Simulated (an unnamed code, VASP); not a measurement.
**Two plane-wave programs on InP**

The input INCAR:

```
SYSTEM = InP
PREC = Accurate
ENCUT = 400
EDIFF = 1E-6
ISMEAR = 0
SIGMA = 0.02
LREAL = .False.
LASPH = .True.
NELM = 120
ALGO = Normal
ISIF = 2
LWAVE = .False.
LCHARG = .False.
LDIPOL = .True.
IDIPOL = 3
DIPOL = 0.5 0.5 0.500
GGA = CA
NBANDS = 16
GGA_COMPAT = .False.
NELMDL = -8
```

KPOINTS

```
Automatic mesh
0
Gamma
  9 9 1
  0 0 0
```

Contents of POSCAR:

```
InP
1.0
    4.2780000000      0.0000000000      0.0000000000
   -2.1390000000      3.7048566774      0.0000000000
    0.0000000000      0.0000000000     28.0000000000
In P
1 1
Direct
    0.3333333333      0.6666666667      0.5000000000
    0.6666666667      0.3333333333      0.5000000000
```

Input for the unnamed code:

```yaml
crystal:
  lattice:
    - [4.278, 0.0, 0.0]
    - [-2.139, 3.7048566774, 0.0]
    - [0.0, 0.0, 28.0]
  atoms:
    - { symbol: In, position: [0.3333333333, 0.6666666667, 0.5] }
    - { symbol: P, position: [0.6666666667, 0.3333333333, 0.5] }
  periodic: [true, true, false]
basis:
  ecutwfc: 420
kpoints:
  mp_grid: { grid: [9, 9, 1] }
hamiltonian:
  xc: lda
scf:
  occupations: { method: gaussian, width: 0.02 }
output:
  forces: true
  stress: true
  eigenvalues: true
```

Alike in both runs: task single point; functional LDA; k mesh 9 × 9 × 1; occupations gaussian, width 0.02 eV; no spin polarisation.

```csv
,VASP,unnamed code
version,VASP 6.6.1,unnamed code
potentials or method,"VASP PAW LDA potentials, release 64 (In_d, P), cutoff 400 eV","scalar-relativistic, plane waves, PAW"
valence electrons in the cell,18,18
```

```tsv
	VASP	unnamed code	unnamed code less VASP
gap on the k mesh at the Fermi level (eV)	0.07	0.03	-0.035
least direct gap on the mesh (eV)	0.75	0.73	-0.026
```

LDA's correlation is that of Perdew and Zunger in VASP and of Perdew and Wang (1992) in the unnamed code.

How long it took:

- unnamed code: 6.4 s of wall time on 1 thread of an Arm Neoverse V2, started by `dft run input.yaml --threads 1 --pin off --max-ram 3072MiB --backend cpu --events-out ev --progress --plain --runs-dir out`.

Each run was timed once on a shared host, so it is rough. A run may also have computed things that aren't shown. The unnamed code was a development build. These times show the scale of the cost.
